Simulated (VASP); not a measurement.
HfPb2:

```xyz
6
Lattice="0.0000 4.3440 4.3440 4.3440 0.0000 4.3440 4.3440 4.3440 0.0000" Properties=species:S:1:pos:R:3 pbc="T T T"
Hf    0.0000    0.0000    0.0000
Hf    2.1720    2.1720    2.1720
Pb    5.4299    5.4299    5.4299
Pb    5.4299    3.2580    3.2580
Pb    3.2580    3.2580    5.4299
Pb    3.2580    5.4299    3.2580
```

- Program: VASP 6.6.1
- Task: relaxation of cell and atoms
- Functional: PBE
- Potentials or basis: VASP PAW PBE potentials, release 64 (Hf_pv, Pb_d)
- Cutoff: 600 eV
- k mesh: 8 × 8 × 8
- Occupations: gaussian, width 0.1 eV
- Spin: no spin polarisation

At the start: pressure 3.0 GPa; volume 27.32 Å³/atom.

Question: How do energy, volume and symmetry change on relaxing?

Answer: Over 3 steps the energy falls by 11.3 meV/atom and the volume is 28.60 Å³/atom (+4.7 %); space group Fd-3m (No. 227, to 0.1 Å) before and after.

Step by step:
| step | energy change (eV) | largest force (eV/Å) | pressure (GPa) | volume (Å³) |
| --- | --- | --- | --- | --- |
| 1 | 0.0000 | 0.0000 | 2.96 | 163.94 |
| 2 | -0.0466 | 0.0000 | -1.45 | 176.19 |
| 3 | -0.0678 | 0.0000 | 0.00 | 171.61 |

Final structure:
```xyz
6
Lattice="0.0000 4.4107 4.4107 4.4107 0.0000 4.4107 4.4107 4.4107 0.0000" Properties=species:S:1:pos:R:3 pbc="T T T"
Hf    0.0000    0.0000    0.0000
Hf    2.2053    2.2053    2.2053
Pb    5.5133    5.5133    5.5133
Pb    5.5133    3.3080    3.3080
Pb    3.3080    3.3080    5.5133
Pb    3.3080    5.5133    3.3080
```

The PBE cell relaxation behind this (6 atoms in its input) took 14 min of wall time on one MPI rank of Intel Xeon 6975P-C (Granite Rapids). The command was `mpirun -np 1 vasp_std > vasp.out`. The host was shared with other jobs, which can slow a run.
